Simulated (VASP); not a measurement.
# ZrS2 in VASP: single point with LDA

Aim: the single point of ZrS2 with LDA.

Program: VASP 6.6.1. These are calculated values, not measurements. Logs are shortened: lines on timing, memory, paths and dates and some standing lists are left out, and cuts for length are marked.

### 1 The cell of the first run

The cell holds a slab with vacuum, 9 atoms: a = 6.304 Å, b = 6.304 Å, c = 24.100 Å, α = 90.00°, β = 90.00°, γ = 120.00°.

### 2 Single point, LDA

File INCAR:

```
  PREC = Accurate
  ENCUT = 400
  EDIFF = 1E-6
  ISMEAR = 0
  SIGMA = 0.04
  LREAL = False
  LASPH = True
  NELM = 120
  ALGO = Normal
  ISIF = 2
  LWAVE = False
  LCHARG = True
  LDIPOL = True
  IDIPOL = 3
  DIPOL = 0.5 0.5 0.634
  GGA = CA
  LELF = True
  LVHAR = True
  LVACPOTAV = True
  NBANDS = 46
  GGA_COMPAT = False
  NELMDL = -8
```

File KPOINTS:

```
regular mesh
0
Gamma
  6 6 1
```

File POSCAR:

```
ZrS2
1.0
    6.3044713352      0.0000000000      0.0000000000
   -3.1522356676      5.4598323337      0.0000000000
    0.0000000000      0.0000000000     24.1000000000
S Zr
6 3
Direct
    0.6666670000      0.6666670000      0.5749866605
    0.3340348506      0.9990151208      0.5749822378
    1.0016714288      0.3340511186      0.5749758830
    0.3341745353      0.3325973452      0.6933608489
    1.0000406026      0.6665158515      0.6933691935
    0.6680840663      1.0006301001      0.6933591811
    0.3340781711      0.6665733677      0.6347981044
    0.0007766892     -0.0000874718      0.6341033116
    0.6674528603      0.3332586261      0.6339157936
```

Potentials or basis: VASP PAW LDA potentials, release 64 (S, Zr_sv).

The run is started by

```bash
cat potpaw_LDA.64/S/POTCAR potpaw_LDA.64/Zr_sv/POTCAR > POTCAR
mpirun -np 1 vasp_std > vasp.out
```

OUTCAR:

```text
PREC = Accurate
   ENCUT = 400
   EDIFF = 1E-6
   ISMEAR = 0
   LREAL = False
   LASPH = True
   NELM = 120
   ISIF = 2
   GGA = CA
   NELMDL = -8

 ion  position               nearest neighbor table
   1  0.667  0.667  0.575-   9 2.54   8 2.54   7 2.54
   2  0.334  0.999  0.575-   9 2.54   8 2.54   7 2.54
   3  0.002  0.334  0.575-   9 2.54   8 2.54   7 2.54
   4  0.334  0.333  0.693-   7 2.54   8 2.54   9 2.54
   5  0.000  0.667  0.693-   7 2.54   8 2.54   9 2.54
   6  0.668  0.001  0.693-   7 2.54   8 2.54   9 2.54
   7  0.334  0.667  0.635-   4 2.54   6 2.54   5 2.54   2 2.54   3 2.54   1 2.54   9 3.64   8 3.64
                             8 3.64   9 3.64   9 3.64   8 3.64
   8  0.001  1.000  0.634-   4 2.54   6 2.54   5 2.54   1 2.54   2 2.54   3 2.54   7 3.64   9 3.64
                             7 3.64   9 3.64   9 3.64   7 3.64
   9  0.667  0.333  0.634-   1 2.54   2 2.54   3 2.54   6 2.54   5 2.54   4 2.54   7 3.64   8 3.64
                             8 3.64   8 3.64   7 3.64   7 3.64

  LATTYP: Found a hexagonal cell.
 ALAT       =     6.3044713352
 C/A-ratio  =     3.8226837301

  Lattice vectors:

 A1 = (   6.3044713352,   0.0000000000,   0.0000000000)
 A2 = (  -3.1522356676,   5.4598323337,   0.0000000000)
 A3 = (   0.0000000000,   0.0000000000,  24.1000000000)

Analysis of symmetry for initial positions (statically):
=====================================================================
 Subroutine PRICEL returns:
 Original cell was already a primitive cell.

 Routine SETGRP: Setting up the symmetry group for a
 hexagonal supercell.

 Subroutine GETGRP returns: Found  1 space group operations
 (whereof  1 operations were pure point group operations)
 out of a pool of 24 trial point group operations.

The static configuration has the point symmetry C_1 .

Analysis of symmetry for dynamics (positions and initial velocities):
=====================================================================
 Subroutine PRICEL returns:
 Original cell was already a primitive cell.

 Routine SETGRP: Setting up the symmetry group for a
 hexagonal supercell.

 Subroutine GETGRP returns: Found  1 space group operations
 (whereof  1 operations were pure point group operations)
 out of a pool of 24 trial point group operations.

The dynamic configuration has the point symmetry C_1 .

 Subroutine INISYM returns: Found  1 space group operations
 (whereof  1 operations are pure point group operations),
 and found     1 'primitive' translations
[... 116 lines left out ...]
   NUPDOWN=      -1.0000    fix difference up-down
   EMIN   =  10.00;   EMAX   =-10.00  energy-range for DOS
   EFERMI =   0.00;   METHOD = LEGACY
   ISMEAR =     0;   SIGMA  =   0.04  broadening in eV -4-tet -1-fermi 0-gaus
   EFERMI_NEDOS =   21; number of points for ismear=-14 and -15
   IALGO  =     38    algorithm
   IMIX   =      4    mixing-type and parameters
     AMIX     =   0.40;   BMIX     =  1.00
     AMIX_MAG =   1.60;   BMIX_MAG =  1.00
  volume/ion in A,a.u.               =      92.17       622.01
  Fermi-wavevector in a.u.,A,eV,Ry     =   0.724832  1.369734  7.148247  0.525381
  Thomas-Fermi vector in A             =   1.815401
   LORBIT       =      0    0 simple, 1 ext, 2 COOP (PROOUT), +10 PAW based schemes
   GGA     = CA    functional components
   LHFCALC =     F    Hartree Fock is set to
   AEXX    =    0.0000 exact exchange contribution
   IVDW    =     0    specifies the selected vdW correction
   LEPSILON=     F    determine dielectric tensor
   LRPA    =     F    only Hartree local field effects (RPA)
 non-spin polarized calculation
 Gauss-broadening in eV      SIGMA  =   0.04
  energy-cutoff  :      400.00
  volume of cell :      829.55
 maximum number of plane-waves:     15104
 NGX is ok and might be reduce to    42
   NGX = 21   NGY = 21   NGZ = 79

 number of electron      72.0000021 magnetization

 dipolmoment           0.000000      0.000000     -0.002906 electrons x Angstroem

 Free energy of the ion-electron system (eV)
  ---------------------------------------------------
  ext. energy  EPLUGINS =         0.00000000
  ---------------------------------------------------
  free energy    TOTEN  =       -69.72869126 eV

  energy without entropy =      -69.72869126  energy(sigma->0) =      -69.72869126

 E-fermi :  -3.6966     XC(G=0):  -2.8105

 val. band max:       -3.8699438677   @ k =   0.0000   0.0000   0.0000
 cond. band min:      -2.8020264144   @ k =   0.5000  -0.0000   0.0000
 fundamental gap:      1.0679174533
 Fermi energy:        -3.6966252227

 k-point     1 :       0.0000    0.0000    0.0000
  band No.  band energies     occupation
      1     -52.3546      2.00000
      2     -52.3304      2.00000
      3     -52.3283      2.00000
      4     -30.6432      2.00000
      5     -30.6432      2.00000
      6     -30.6416      2.00000
[... 969 lines left out ...]
     45      -0.4089      0.00000
     46       1.3777      0.00000

------------------------ aborting loop because EDIFF is reached ----------------------------------------

 vacuum level on the upper side and lower side of the slab       (xc-potential included)        -0.118        -0.103

  FORCE on cell =-STRESS in cart. coord.  units (eV):
  Direction    XX          YY          ZZ          XY          YZ          ZX
  --------------------------------------------------------------------------------------
  -------------------------------------------------------------------------------------
  Total       -1.9827791     -1.9789293     -0.1735720     -0.0002120     -0.0006023      0.0053939
  in kB       -3.8294808     -3.8220454     -0.3352318     -0.0004094     -0.0011633      0.0104176
  external PRESSURE =      -2.6622527 kB  Pullay stress =       0.0000000 kB

 VOLUME and BASIS-vectors are now :
 -----------------------------------------------------------------------------
  energy-cutoff  :      400.00
  volume of cell :      829.55
      direct lattice vectors                 reciprocal lattice vectors
     6.304471335  0.000000000  0.000000000     0.158617582  0.091577904  0.000000000
    -3.152235668  5.459832334  0.000000000     0.000000000  0.183155808  0.000000000
     0.000000000  0.000000000 24.100000000     0.000000000  0.000000000  0.041493776

 POSITION                                       TOTAL-FORCE (eV/Angst)
 -----------------------------------------------------------------------------------
      2.10149      3.63989     13.85718         0.008106      0.002110      0.023445
     -1.04322      5.45446     13.85707        -0.007309      0.007523      0.024137
     -1.04247      1.82386     13.85692        -0.003234     -0.009340      0.025159
      1.05837      1.81593     16.71000         0.004216     -0.000360      0.014503
     -2.10076      3.63906     16.71020        -0.001457     -0.003465      0.013667
      4.20993      0.00344     16.70996        -0.001338      0.003684      0.014716
      0.00499      3.63938     15.29863         0.001397      0.000181     -0.047977
     -3.14706      5.45935     15.28189        -0.000200      0.000421     -0.039550
      3.15743      1.81954     15.27737        -0.000181     -0.000754     -0.028099
 -----------------------------------------------------------------------------------
    total drift:                               -0.000879      0.000079      0.001055

  FREE ENERGIE OF THE ION-ELECTRON SYSTEM (eV)
  ---------------------------------------------------
  free  energy   TOTEN  =       -69.7286912587 eV

  energy  without entropy=      -69.7286912587  energy(sigma->0) =      -69.72869126

 vacuum level on the upper side and lower side of the slab         2.681         2.696
```

stdout:

```text
POSCAR found type information on POSCAR S Zr
 POSCAR found :  2 types and       9 ions
 scaLAPACK will be used
 LDA part: xc-table for (Slater(with rela. corr.)+CA(PZ))
 , standard interpolation
 POSCAR, INCAR and KPOINTS ok, starting setup
 FFT: planning ... GRIDC
 FFT: planning ... GRID_SOFT
 FFT: planning ... GRID
 WAVECAR not read
 entering main loop
```

It took 34 min on 1 thread of Intel Xeon 8259CL, shared host; peak memory 0.69 GiB.

What came out:

- Free energy: -69.7287 eV
- Largest force: 0.048 eV/Å
- Band gap on the k mesh: 1.07 eV
- Ionisation potential of the upper face: 6.55 eV

Forces on the atoms (eV/Å):
```
S    0.008  0.002  0.023
S   -0.007  0.008  0.024
S   -0.003 -0.009  0.025
S    0.004  0.000  0.015
S   -0.001 -0.003  0.014
S   -0.001  0.004  0.015
Zr   0.001  0.000 -0.048
Zr   0.000  0.000 -0.040
Zr   0.000 -0.001 -0.028
```

Levels at points of the mesh, in eV from the valence-band top:
```tsv
k point	band 33	band 34	band 35	band 36	band 37	band 38	band 39	band 40
(0.00, 0.00, 0.00)	-1.59	-0.90	0.00	0.00	1.57	1.57	2.29	2.29
(0.50, 0.00, 0.00)	-1.18	-0.96	-0.47	-0.47	1.07	2.03	2.03	2.34
(0.00, 0.50, 0.00)	-1.18	-0.96	-0.47	-0.47	1.07	2.03	2.03	2.34
(0.50, 0.50, 0.00)	-1.18	-0.96	-0.47	-0.47	1.07	2.03	2.03	2.34
```
